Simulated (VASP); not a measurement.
# Te (P-1) in VASP: single point with PBE

Aim: the single point of Te with PBE.

Program: VASP 6.6.1. These are calculated values, not measurements. Logs are shortened: lines on timing, memory, paths and dates and some standing lists are left out, and cuts for length are marked.

## Step 1: The cell of the first run

The typed cell holds 1 atom: a = 3.212 Å, b = 3.334 Å, c = 3.273 Å, α = 87.04°, β = 89.12°, γ = 88.07°.

## Step 2: Single point, PBE (engineering shear strain xz -0.0467, normal strain along z +0.0700)

The input, INCAR:

```
SYSTEM = Te
PREC = Accurate
ENCUT = 500
EDIFF = 1E-6
ISMEAR = 0
SIGMA = 0.15
LREAL = .False.
LASPH = .True.
NELM = 120
ALGO = Normal
ISIF = 2
LWAVE = .False.
LCHARG = .False.
GGA = PE
NBANDS = 9
GGA_COMPAT = .False.
```

The input, KPOINTS:

```
regular mesh
0
Gamma
  15 15 15
  0 0 0
```

The input, POSCAR:

```
Te
1.0
    2.2322750391      1.3134001201      1.8990336195
   -2.3174764381      1.3134001201      2.0052703165
   -0.0426006995     -2.6268002401      1.9521519680
Te
1
Direct
    0.5000000000      0.5000000000      0.5000000000
```

Potentials or basis: VASP PAW PBE potentials, release 64 (Te).

Started as:

```bash
$ cat potpaw_PBE.64/Te/POTCAR > POTCAR
$ mpirun -np 1 vasp_std > vasp.out
```

OUTCAR:

```text
SYSTEM = Te
   PREC = Accurate
   ENCUT = 500
   EDIFF = 1E-6
   ISMEAR = 0
   LREAL = .False.
   LASPH = .True.
   NELM = 120
   ISIF = 2
   GGA = PE

 ion  position               nearest neighbor table
   1  0.500  0.500  0.500-

  LATTYP: Found a triclinic cell.
 ALAT       =     7.3357910874
 B/A-ratio  =     0.9765744970
 C/A-ratio  =     1.3916905581
 COS(alpha) =     0.0000309181
 COS(beta)  =     0.6200449192
 COS(gamma) =     0.7818721022

  Lattice vectors:

 A1 = (  -2.1470736401,  -3.9402003603,  -5.8033375555)
 A2 = (  -4.5071507777,  -5.2536004803,  -1.8459152710)
 A3 = (   2.4878792361,   1.3134001199,  -9.8138781885)

Analysis of symmetry for initial positions (statically):
=====================================================================
 Subroutine PRICEL returns:
 Original cell was already a primitive cell.

 Routine SETGRP: Setting up the symmetry group for a
 triclinic supercell.

 Subroutine GETGRP returns: Found  2 space group operations
 (whereof  2 operations were pure point group operations)
 out of a pool of  2 trial point group operations.

The static configuration has the point symmetry S_2 .

Analysis of symmetry for dynamics (positions and initial velocities):
=====================================================================
 Subroutine PRICEL returns:
 Original cell was already a primitive cell.

 Routine SETGRP: Setting up the symmetry group for a
 triclinic supercell.

 Subroutine GETGRP returns: Found  2 space group operations
 (whereof  2 operations were pure point group operations)
 out of a pool of  2 trial point group operations.

The dynamic configuration has the point symmetry S_2 .

 Subroutine INISYM returns: Found  2 space group operations
 (whereof  2 operations are pure point group operations),
 and found     1 'primitive' translations

----------------------------------------------------------------------------------------

                                     Primitive cell

  volume of cell :      34.9783

  direct lattice vectors                    reciprocal lattice vectors
     2.232275039  1.313400120  1.899033619     0.223893364  0.126897100  0.175637631
    -2.317476438  1.313400120  2.005270316    -0.215915192  0.126897100  0.166039940
    -0.042600699 -2.626800240  1.952151968     0.003989086 -0.253794200  0.170838785

  length of vectors
     3.211604025  3.334190450  3.273040120     0.311576138  0.300485450  0.305962906

  position of ions in fractional coordinates (direct lattice)
     0.500000000  0.500000000  0.500000000

  ion indices of the primitive-cell ions
   primitive index   ion index
                 1           1

----------------------------------------------------------------------------------------

 KPOINTS: regular mesh

Automatic generation of k-mesh.
 Grid dimensions read from file:
 generate k-points for:   15   15   15

 Generating k-lattice:

  Cartesian coordinates                     Fractional coordinates (reciprocal lattice)
     0.014926224  0.008459807  0.011709175     0.066666667  0.000000000  0.000000000
    -0.014394346  0.008459807  0.011069329    -0.000000000  0.066666667  0.000000000
     0.000265939 -0.016919613  0.011389252     0.000000000  0.000000000  0.066666667

  Length of vectors
     0.020771743  0.020032363  0.020397527

  Shift w.r.t. Gamma in fractional coordinates (k-lattice)
     0.000000000  0.000000000  0.000000000

 Subroutine IBZKPT returns following result:
 ===========================================

 Found   1688 irreducible k-points:

 Following reciprocal coordinates:
            Coordinates               Weight
  0.000000  0.000000  0.000000      1.000000
  0.066667  0.000000 -0.000000      2.000000
  0.133333 -0.000000  0.000000      2.000000
  0.200000 -0.000000  0.000000      2.000000
  0.266667 -0.000000  0.000000      2.000000
  0.333333 -0.000000  0.000000      2.000000
[... 16 lines left out ...]
 -0.066667  0.066667 -0.000000      2.000000
  0.000000  0.133333 -0.000000      2.000000
 [... further k-points ...]
   k-points           NKPTS =   1688   k-points in BZ     NKDIM =   1688   number of bands    NBANDS=      9
   number of dos      NEDOS =    301   number of ions     NIONS =      1
   total plane-waves  NPLWV =  13824
   dimension x,y,z NGX =    24 NGY =   24 NGZ =   24
   dimension x,y,z NGXF=    48 NGYF=   48 NGZF=   48
   ions per type =               1
   NGX,Y,Z   is equivalent  to a cutoff of  12.42, 11.97, 12.19 a.u.
   NGXF,Y,Z  is equivalent  to a cutoff of  24.85, 23.93, 24.38 a.u.
 SYSTEM =  Te
   PREC   = accura    normal or accurate (medium, high low for compatibility)
   ISTART =      0    job   : 0-new  1-cont  2-samecut
   ICHARG =      2    charge: 1-file 2-atom 10-const
   ISPIN  =      1    spin polarized calculation?
   LNONCOLLINEAR =      F non collinear calculations
   LSORBIT =      F    spin-orbit coupling
   LASPH  =      T    aspherical Exc in radial PAW
   ENCUT  =  500.0 eV  36.75 Ry    6.06 a.u.   5.86  6.08  5.97*2*pi/ulx,y,z
   NELM   =    120;   NELMIN=  2; NELMDL= -5     # of ELM steps
   EDIFF  = 0.1E-05   stopping-criterion for ELM
   LREAL  =      F    real-space projection
   EDIFFG = 0.1E-04   stopping-criterion for IOM
   NSW    =      0    number of steps for IOM
   IBRION =     -1    ionic relax: 0-MD 1-quasi-New 2-CG
   NFREE  =      0    steps in history (QN), initial steepest desc. (CG)
   ISIF   =      2    stress and relaxation
   ISYM   =      2    0-nonsym 1-usesym 2-fastsym
   POTIM  = 0.5000    time-step for ionic-motion
   TEBEG  =    0.0;   TEEND  =   0.0 temperature during run
   PSTRESS=    0.0 pullay stress
   NELECT =       6.0000    total number of electrons
   NUPDOWN=      -1.0000    fix difference up-down
   EMIN   =  10.00;   EMAX   =-10.00  energy-range for DOS
   EFERMI =   0.00;   METHOD = LEGACY
   ISMEAR =     0;   SIGMA  =   0.15  broadening in eV -4-tet -1-fermi 0-gaus
   EFERMI_NEDOS =   21; number of points for ismear=-14 and -15
   IALGO  =     38    algorithm
   IMIX   =      4    mixing-type and parameters
     AMIX     =   0.40;   BMIX     =  1.00
     AMIX_MAG =   1.60;   BMIX_MAG =  1.00
  volume/ion in A,a.u.               =      34.98       236.04
  Fermi-wavevector in a.u.,A,eV,Ry     =   0.909618  1.718929 11.257533  0.827405
  Thomas-Fermi vector in A             =   2.033684
   LORBIT       =      0    0 simple, 1 ext, 2 COOP (PROOUT), +10 PAW based schemes
   GGA     = PE    functional components
   LHFCALC =     F    Hartree Fock is set to
   AEXX    =    0.0000 exact exchange contribution
   IVDW    =     0    specifies the selected vdW correction
   LEPSILON=     F    determine dielectric tensor
   LRPA    =     F    only Hartree local field effects (RPA)
 non-spin polarized calculation
 Gauss-broadening in eV      SIGMA  =   0.15
  energy-cutoff  :      500.00
  volume of cell :       34.98
 maximum number of plane-waves:       909
   NGX = 11   NGY = 13   NGZ = 11

 number of electron       6.0000000 magnetization

 Free energy of the ion-electron system (eV)
  ---------------------------------------------------
  ext. energy  EPLUGINS =         0.00000000
  ---------------------------------------------------
  free energy    TOTEN  =        -3.08021659 eV

  energy without entropy =       -3.07388330  energy(sigma->0) =       -3.07704994

 E-fermi :   5.5605     XC(G=0):  -8.9936

 val. band max:        5.5594279568   @ k =  -0.0667  -0.1333   0.3333
 cond. band min:       5.5606238923   @ k =   0.1333  -0.2000   0.0667
 fundamental gap:      0.0011959355
 Fermi energy:         5.5604948624

 k-point     1 :       0.0000    0.0000    0.0000
  band No.  band energies     occupation
      1      -7.5364      2.00000
      2       6.2842      0.00000
      3       6.7067      0.00000
      4       7.1000      0.00000
      5      11.3944      0.00000
      6      11.7342      0.00000
      7      12.1613      0.00000
      8      21.9333      0.00000
      9      22.0634      0.00000

 k-point     2 :       0.0667    0.0000   -0.0000
  band No.  band energies     occupation
      1      -7.4847      2.00000
      2       6.3161      0.00000
      3       6.4986      0.00000
      4       6.7660      0.00000
      5      11.4509      0.00000
      6      11.8018      0.00000
      7      12.8477      0.00000
      8      21.1758      0.00000
      9      21.6939      0.00000

 k-point     3 :       0.1333   -0.0000    0.0000
  band No.  band energies     occupation
      1      -7.3322      2.00000
      2       5.2255      1.99841
      3       6.4690      0.00000
      4       6.8938      0.00000
      5      11.6149      0.00000
      6      11.9632      0.00000
      7      14.3939      0.00000
      8      19.8315      0.00000
      9      20.3818      0.00000

 k-point     4 :       0.2000   -0.0000    0.0000
  band No.  band energies     occupation
      1      -7.0875      2.00000
      2       3.8497      2.00000
      3       6.6755      0.00000
      4       7.1031      0.00000
      5      11.8824      0.00000
      6      12.2240      0.00000
      7      16.1751      0.00000
      8      18.6083      0.00000
      9      19.1443      0.00000
[... 205 lines left out ...]
 k-point    22 :      -0.1333    0.0667   -0.0000
  band No.  band energies     occupation
      1      -7.2843      2.00000
      2       5.2354      1.99782
      3       5.9383      0.00037
      4       6.9169      0.00000
      5      12.0138      0.00000
      6      12.2821      0.00000
      7      14.4757      0.00000
      8      19.7111      0.00000
      9      20.3124      0.00000

 k-point    23 :      -0.0667    0.0667   -0.0000
  band No.  band energies     occupation
      1      -7.4390      2.00000
      2       5.8161      0.01596
      3       6.5032      0.00000
      4       6.7844      0.00000
      5      11.8450      0.00000
      6      12.1018      0.00000
      7      12.9247      0.00000
      8      20.7428      0.00000
      9      21.0775      0.00000

 k-point    24 :       0.0000    0.1333   -0.0000
  band No.  band energies     occupation
      1      -7.3651      2.00000
      2       4.7088      2.00000
      3       6.8290      0.00000
      4       7.2400      0.00000
      5      11.9113      0.00000
      6      12.3594      0.00000
      7      13.4195      0.00000
      8      19.5731      0.00000
      9      20.1992      0.00000

 [... further k-points ...]
[... 5 lines left out ...]
  --------------------------------------------------------------------------------------
  -------------------------------------------------------------------------------------
  Total       -0.5835372     -0.5782454     -0.7171840      0.0923840     -0.0003023      0.1988508
  in kB      -26.7288882    -26.4864977    -32.8505695      4.2316440     -0.0138460      9.1083505
  external PRESSURE =     -28.6886518 kB  Pullay stress =       0.0000000 kB

 VOLUME and BASIS-vectors are now :
 -----------------------------------------------------------------------------
  energy-cutoff  :      500.00
  volume of cell :       34.98
      direct lattice vectors                 reciprocal lattice vectors
     2.232275039  1.313400120  1.899033619     0.223893364  0.126897100  0.175637631
    -2.317476438  1.313400120  2.005270316    -0.215915192  0.126897100  0.166039940
    -0.042600699 -2.626800240  1.952151968     0.003989086 -0.253794200  0.170838785

 POSITION                                       TOTAL-FORCE (eV/Angst)
 -----------------------------------------------------------------------------------
     -0.06390      0.00000      2.92823         0.000000      0.000000      0.000000
 -----------------------------------------------------------------------------------
    total drift:                                0.000000      0.000000     -0.000000

  FREE ENERGIE OF THE ION-ELECTRON SYSTEM (eV)
  ---------------------------------------------------
  free  energy   TOTEN  =        -3.0802165850 eV

  energy  without entropy=       -3.0738832969  energy(sigma->0) =       -3.07704994
```

It took 4.4 min on 1 thread of Intel Xeon 8259CL, shared host; peak memory 0.55 GiB.

What came out:

```
Free energy            : -3.0802 eV
Pressure               : -2.9 GPa
Band gap on the k mesh : zero (bands 3 and 4 overlap by 4.53 eV)
```

Caveat: the cell differs from its parent crystal (engineering shear strain xz -0.0467, normal strain along z +0.0700); spin-orbit coupling is left out, which moves the levels of the heavy elements.
